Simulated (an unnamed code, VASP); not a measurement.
**SrBrCl in VASP and in the unnamed code**

```xyz
3
Lattice="4.2384 0.0000 0.0000 -2.1192 3.6706 0.0000 0.0000 0.0000 32.0000" Properties=species:S:1:pos:R:3 pbc="T T T"
Sr    0.0000    0.0000   16.0779
Cl    0.0000    2.4470   17.6944
Br    0.0000    2.4470   14.2277
```

Alike in both runs: functional PBE; dispersion D3(BJ); k mesh 6 × 6 × 1; occupations gaussian, width 0.1 eV; no spin polarisation.

The unnamed code relaxed the structure, and its values are those at the end. VASP's run is a single point on that final structure, the one shown.

```csv
,VASP,unnamed code
version,VASP 6.6.1,unnamed code
potentials or method,"VASP PAW PBE potentials, release 64 (Sr_sv, Cl, Br)","scalar-relativistic, plane waves, PAW"
plane-wave cutoff (eV),400,420
valence electrons in the cell,24,24
```

```tsv
	VASP	unnamed code	unnamed code less VASP
gap on the k mesh at the Fermi level (eV)	4.68	4.69	+0.006
least direct gap on the mesh (eV)	4.70	4.70	+0.006
rms of the force components (eV/Å)	0.010	0.006	-0.0049
```
